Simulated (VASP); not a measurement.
# Ta2SiO3 in VASP: a series of runs, part 2 of 2

VASP 6.6.1.

## 3. Single point, PBE

This run uses another cell than the first one, of 12.51 Å³/atom.

Input file INCAR:

```
ALGO = Normal
EDIFF = 1E-6
ENCUT = 700
GGA = PE
GGA_COMPAT = False
ISIF = 2
ISMEAR = 0
LASPH = True
LCHARG = False
LREAL = False
LWAVE = False
NBANDS = 33
NELM = 120
PREC = Accurate
SIGMA = 0.15
```

Input file KPOINTS:

```
k-points
0
Gamma
  4 4 1
```

Input file POSCAR:

```
Ta2SiO3
1.0
    2.9607808848      0.0000000000      0.0000000000
    0.0000000000      2.9607808848      0.0000000000
    0.0000000000      0.0000000000      8.5599406314
Ta Si O
2 1 3
Direct
    0.5000000000      0.5000000000      0.7219840978
    0.5000000000      0.5000000000      0.2780159022
    0.0000000000      0.0000000000      0.0000000000
    0.0000000000      0.0000000000      0.6841912008
    0.0000000000      0.0000000000      0.3158087992
    0.5000000000      0.5000000000      0.5000000000
```

Potentials or basis: VASP PAW PBE potentials, release 64 (Ta_sv_GW, Si, O).

Started as:

```sh
$ cat potpaw_PBE.64/Ta_sv_GW/POTCAR potpaw_PBE.64/Si/POTCAR potpaw_PBE.64/O/POTCAR > POTCAR
$ mpirun -np 1 vasp_std > vasp.out
```

OUTCAR:

```text
EDIFF = 1E-6
   ENCUT = 700
   GGA = PE
   ISIF = 2
   ISMEAR = 0
   LASPH = True
   LREAL = False
   NELM = 120
   PREC = Accurate

 ion  position               nearest neighbor table
   1  0.500  0.500  0.722-   6 1.90   4 2.12   4 2.12   4 2.12   4 2.12   3 3.17   3 3.17   3 3.17
                             3 3.17
   2  0.500  0.500  0.278-   6 1.90   5 2.12   5 2.12   5 2.12   5 2.12   3 3.17   3 3.17   3 3.17
                             3 3.17
   3  0.000  0.000  0.000-   1 3.17   2 3.17   1 3.17   2 3.17   1 3.17   2 3.17   1 3.17   2 3.17

   4  0.000  0.000  0.684-   1 2.12   1 2.12   1 2.12   1 2.12
   5  0.000  0.000  0.316-   2 2.12   2 2.12   2 2.12   2 2.12
   6  0.500  0.500  0.500-   1 1.90   2 1.90

  LATTYP: Found a simple tetragonal cell.
 ALAT       =     2.9607808848
 C/A-ratio  =     2.8911091244

  Lattice vectors:

 A1 = (   2.9607808848,   0.0000000000,   0.0000000000)
 A2 = (   0.0000000000,   2.9607808848,   0.0000000000)
 A3 = (   0.0000000000,   0.0000000000,   8.5599406314)

Analysis of symmetry for initial positions (statically):
[... 164 lines left out ...]

 val. band max:        8.5843863937   @ k =   0.2500   0.0000   0.0000
 cond. band min:       8.7938507336   @ k =   0.5000   0.0000   0.0000
 fundamental gap:      0.2094643399
 Fermi energy:         8.6616960169

 k-point     1 :       0.0000    0.0000    0.0000
  band No.  band energies     occupation
      1     -60.2851      2.00000
      2     -60.2843      2.00000
      3     -26.9103      2.00000
      4     -26.8182      2.00000
      5     -26.4852      2.00000
      6     -26.4852      2.00000
[... 205 lines left out ...]
     32      13.9849      0.00000
     33      14.0332      0.00000

------------------------ aborting loop because EDIFF is reached ----------------------------------------

  FORCE on cell =-STRESS in cart. coord.  units (eV):
  Direction    XX          YY          ZZ          XY          YZ          ZX
  --------------------------------------------------------------------------------------
  -------------------------------------------------------------------------------------
  Total       -0.1957648     -0.1957648     -0.1642606      0.0000000     -0.0000000      0.0000000
  in kB       -4.1798605     -4.1798605     -3.5072023      0.0000000     -0.0000000      0.0000000
  external PRESSURE =      -3.9556411 kB  Pullay stress =       0.0000000 kB

 VOLUME and BASIS-vectors are now :
 -----------------------------------------------------------------------------
  energy-cutoff  :      700.00
  volume of cell :       75.04
      direct lattice vectors                 reciprocal lattice vectors
     2.960780885  0.000000000  0.000000000     0.337748736  0.000000000  0.000000000
     0.000000000  2.960780885  0.000000000     0.000000000  0.337748736  0.000000000
     0.000000000  0.000000000  8.559940631     0.000000000  0.000000000  0.116823240

 POSITION                                       TOTAL-FORCE (eV/Angst)
 -----------------------------------------------------------------------------------
      1.48039      1.48039      6.18014         0.000000     -0.000000     -0.000963
      1.48039      1.48039      2.37980        -0.000000      0.000000      0.000963
      0.00000      0.00000      0.00000        -0.000000     -0.000000      0.000000
      0.00000      0.00000      5.85664        -0.000000     -0.000000      0.034121
      0.00000      0.00000      2.70330        -0.000000     -0.000000     -0.034121
      1.48039      1.48039      4.27997        -0.000000     -0.000000      0.000000
 -----------------------------------------------------------------------------------
    total drift:                                0.000000      0.000000     -0.000000

  FREE ENERGIE OF THE ION-ELECTRON SYSTEM (eV)
  ---------------------------------------------------
  free  energy   TOTEN  =       -57.6797419536 eV

  energy  without entropy=      -57.6505818623  energy(sigma->0) =      -57.66516191
```

OSZICAR:

```text
N       E                     dE             d eps       ncg     rms          rms(c)
DAV:   1     0.469231000004E+03    0.46923E+03   -0.32555E+04   396   0.179E+03
DAV:   2    -0.348872174908E+02   -0.50412E+03   -0.48444E+03   564   0.408E+02
DAV:   3    -0.687373516663E+02   -0.33850E+02   -0.33466E+02   527   0.105E+02
[... 11 lines left out ...]
DAV:  15    -0.576797610656E+02    0.67839E-05   -0.42552E-04   464   0.129E-01    0.639E-01
DAV:  16    -0.576797425033E+02    0.18562E-04   -0.89952E-05   478   0.557E-02    0.171E-01
DAV:  17    -0.576797431480E+02   -0.64468E-06   -0.12400E-05   390   0.185E-02    0.177E-01
DAV:  18    -0.576797419780E+02    0.11700E-05   -0.29938E-06   406   0.114E-02    0.322E-02
DAV:  19    -0.576797419536E+02    0.24407E-07   -0.25178E-07   229   0.301E-03
   1 F= -.57679742E+02 E0= -.57665162E+02  d E =-.291601E-01
```

Wall time 61 s (1 thread of Intel Xeon Platinum 8259CL at 2.50GHz (Skylake/Cascade Lake), shared host); peak memory 0.25 GiB.

Results:

```
Free energy            : -57.6797 eV
Pressure               : -0.4 GPa
Largest force          : 0.034 eV/Å
Band gap on the k mesh : zero (bands 24 and 25 overlap by 2.32 eV)
```

Forces in eV/Å, atoms in the order of the input:
```
Ta   0.000  0.000 -0.001
Ta   0.000  0.000  0.001
Si   0.000  0.000  0.000
O    0.000  0.000  0.034
O    0.000  0.000 -0.034
O    0.000  0.000  0.000
```

Caveat: the k points lie up to 0.73 Å⁻¹ apart, too coarse for converged energies and pressures of a metal; spin-orbit coupling is left out, which moves the levels of the heavy elements.

## 4. Relaxation of cell and atoms, PBE

This run uses another cell than the first one, of 13.61 Å³/atom.

Input file INCAR:

```
  ALGO = Normal
  EDIFF = 1E-7
  EDIFFG = -0.08
  ENCUT = 600
  GGA = PE
  GGA_COMPAT = False
  IBRION = 2
  ISIF = 3
  ISMEAR = 0
  LASPH = True
  LCHARG = False
  LREAL = False
  LWAVE = False
  NELM = 120
  NELMIN = 4
  NSW = 36
  PREC = Accurate
  SIGMA = 0.15
```

Input file KPOINTS:

```
k-points
0
Gamma
  3 3 3
```

Input file POSCAR:

```
Ta2SiO3
1.0
    4.1184914200      0.0000000000      0.0000000000
    0.0000000000      4.1184914200      0.0000000000
    0.0000000000      0.0000000000      4.8145969900
Ta Si O
2 1 3
Direct
    0.5000000000      0.5000000000      0.0000000000
    0.0000000000      0.0000000000      0.0000000000
    0.5000000000      0.5000000000      0.5000000000
    0.0000000000      0.5000000000      0.5000000000
    0.5000000000      0.0000000000      0.5000000000
    0.0000000000      0.0000000000      0.5000000000
```

Potentials or basis: VASP PAW PBE potentials, release 64 (Ta_pv, Si, O).

Started as:

```sh
$ cat potpaw_PBE.64/Ta_pv/POTCAR potpaw_PBE.64/Si/POTCAR potpaw_PBE.64/O/POTCAR > POTCAR
$ mpirun -np 1 vasp_std > vasp.out
```

Wall time 54 s (1 thread of Intel Xeon 8481C, shared host); peak memory 0.23 GiB.

The run converged. Its results:

```
Free energy                           : -40.4717 eV
Relaxed volume                        : 13.22 Å³/atom
Relaxed cell                          : a = 4.081 Å, b = 4.081 Å, c = 4.761 Å, α = 90.00°, β = 90.00°, γ = 90.00°
Space group after relaxing (to 0.1 Å) : P4/mmm (No. 123)
Energy gained by relaxing             : 5.0 meV/atom
Ionic steps                           : 3
Pressure after relaxing               : 0.0 GPa
Band gap on the k mesh                : zero (filled and empty bands touch)
```

Stress tensor (GPa, compression positive):
```
-0.18  0.00  0.00
 0.00 -0.18  0.00
 0.00  0.00  0.27
```

The path:
```csv
step,energy change (eV),largest force (eV/Å),pressure (GPa),volume (Å³)
1,0.0000,0.0000,-3.97,81.67
2,-0.0161,0.0000,2.88,77.74
3,-0.0303,0.0000,-0.03,79.30
```

Final structure:
```
Ta Si O
1.0
     4.08148    0.00000    0.00000
     0.00000    4.08148    0.00000
     0.00000    0.00000    4.76056
Ta Si O
2 1 3
Direct
  0.50000 0.50000 0.00000
  0.00000 0.00000 0.00000
  0.50000 0.50000 0.50000
  0.00000 0.50000 0.50000
  0.50000 0.00000 0.50000
  0.00000 0.00000 0.50000
```

Levels at points of the mesh, in eV from the Fermi level:
| k point | band 18 | band 19 | band 20 | band 21 | band 22 | band 23 | band 24 | band 25 | band 26 |
| --- | --- | --- | --- | --- | --- | --- | --- | --- | --- |
| (0.00, 0.00, 0.00) | -2.76 | -2.27 | -2.21 | -0.90 | -0.90 | 1.81 | 1.81 | 2.35 | 2.54 |

Caveat: the k points lie up to 0.51 Å⁻¹ apart in the final cell; spin-orbit coupling is left out, which moves the levels of the heavy elements.

## 5. Single point, PBE

This run uses another cell than the first one, of 12.17 Å³/atom.

Input file INCAR:

```
SYSTEM = Ta2SiO3
ALGO = Normal
EDIFF = 1E-6
ENCUT = 600
GGA = PE
GGA_COMPAT = .False.
ISIF = 2
ISMEAR = 0
LASPH = .True.
LCHARG = .False.
LREAL = .False.
LWAVE = .False.
NBANDS = 31
NELM = 120
PREC = Accurate
SIGMA = 0.15
```

Input file KPOINTS:

```
k-points
0
Gamma
  4 4 2
  0 0 0
```

Input file POSCAR:

```
Ta2SiO3
1.0
    2.4897976745     -2.5047486724      0.0000000000
    2.4897976745      2.5047486724      0.0000000000
    0.0000000000      0.0000000000      5.8549498722
Ta Si O
2 1 3
Direct
    0.0000000000      0.0000000000      0.2342668462
    0.0000000000      0.0000000000      0.7657331538
    0.5000000000      0.5000000000      0.0000000000
    0.0000000000      0.5000000000      0.5000000000
    0.5000000000      0.0000000000      0.5000000000
    0.5000000000      0.5000000000      0.5000000000
```

Started as:

```sh
$ cat potpaw_PBE.64/Ta_pv/POTCAR potpaw_PBE.64/Si/POTCAR potpaw_PBE.64/O/POTCAR > POTCAR
$ mpirun -np 1 vasp_std > vasp.out
```

It took 36 s on 1 thread of Intel Xeon 8481C, shared host; peak memory 0.2 GiB.

The run converged. Its results:

```yaml
Free_energy: -43.7730 eV
Pressure: 0.1 GPa
Largest_force: 0.043 eV/Å
Band_gap_on_the_k_mesh: zero (bands 22 and 23 overlap by 1.51 eV)
```

Forces in eV/Å, atoms in the order of the input:
```
Ta   0.000  0.000 -0.043
Ta   0.000  0.000  0.043
Si   0.000  0.000  0.000
O    0.000  0.000  0.000
O    0.000  0.000  0.000
O    0.000  0.000  0.000
```

Stress tensor (GPa, compression positive):
```
 0.41  0.00  0.00
 0.00 -0.07  0.00
 0.00  0.00 -0.17
```

Levels at points of the mesh, in eV from the Fermi level:
| k point | band 18 | band 19 | band 20 | band 21 | band 22 | band 23 | band 24 | band 25 | band 26 | band 27 |
| --- | --- | --- | --- | --- | --- | --- | --- | --- | --- | --- |
| (0.00, 0.00, 0.00) | -1.88 | -1.83 | -1.46 | -0.69 | -0.64 | 0.59 | 1.50 | 1.70 | 2.31 | 2.32 |
| (0.50, 0.00, 0.00) | -2.88 | -2.44 | -1.39 | -0.62 | -0.04 | 0.00 | 0.78 | 0.98 | 1.19 | 2.13 |
| (0.50, 0.50, 0.00) | -3.27 | -2.37 | -2.31 | -2.28 | -1.00 | -0.69 | 2.21 | 2.22 | 2.35 | 2.45 |
| (0.00, 0.00, 0.50) | -1.76 | -1.47 | -1.41 | -0.66 | -0.47 | 0.07 | 0.82 | 1.21 | 1.54 | 3.35 |
| (0.50, 0.00, 0.50) | -2.28 | -2.12 | -1.73 | -1.28 | -1.22 | -0.29 | -0.25 | 0.45 | 2.15 | 2.17 |
| (0.50, 0.50, 0.50) | -3.38 | -3.27 | -2.33 | -2.31 | -1.54 | -1.33 | 1.69 | 1.70 | 2.15 | 2.38 |

Caveat: the k points lie up to 0.54 Å⁻¹ apart, too coarse for converged energies and pressures of a metal; spin-orbit coupling is left out, which moves the levels of the heavy elements.

## 6. Overview

| task | potentials or basis | cell | k mesh | cutoff (eV) | gap on the mesh (eV) | pressure (GPa) | relaxed volume (Å³/atom) | largest force (eV/Å) |
| --- | --- | --- | --- | --- | --- | --- | --- | --- |
| relaxation of cell and atoms | VASP PAW PBE potentials, release 64 (Ta_pv, Si, O) | relaxed from a = 3.908, b = 3.908, c = 5.558 Å, 6 atoms, atomic positions A | 3 × 3 × 2 | 600 | none | 0.3 | 15.80 | - |
| single point | VASP PAW PBE potentials, release 64 (Ta_sv_GW, Si, O) | a = 2.961, b = 2.961, c = 8.560 Å, 6 atoms, atomic positions B | 4 × 4 × 1 | 700 | none | -0.4 | - | 0.03 |
| relaxation of cell and atoms | VASP PAW PBE potentials, release 64 (Ta_pv, Si, O) | relaxed from a = 4.118, b = 4.118, c = 4.815 Å, 6 atoms, atomic positions C | 3 × 3 × 3 | 600 | none | 0.0 | 13.22 | - |
| single point | VASP PAW PBE potentials, release 64 (Ta_pv, Si, O) | a = 3.532, b = 3.532, c = 5.855 Å, angles 90.0, 90.0, 90.3°, 6 atoms, atomic positions D | 4 × 4 × 2 | 600 | none | 0.1 | - | 0.04 |

Alike in all rows: level PBE; no spin polarisation; smearing gaussian 0.15 eV.

Caveats: all runs use coarse meshes; spin-orbit coupling is left out, which moves the levels of the heavy elements.

Total energies depend on the potentials used, so only differences within one code and one set of settings carry meaning.

The gap in the log of VASP goes by the Fermi energy; the results here count the filled bands.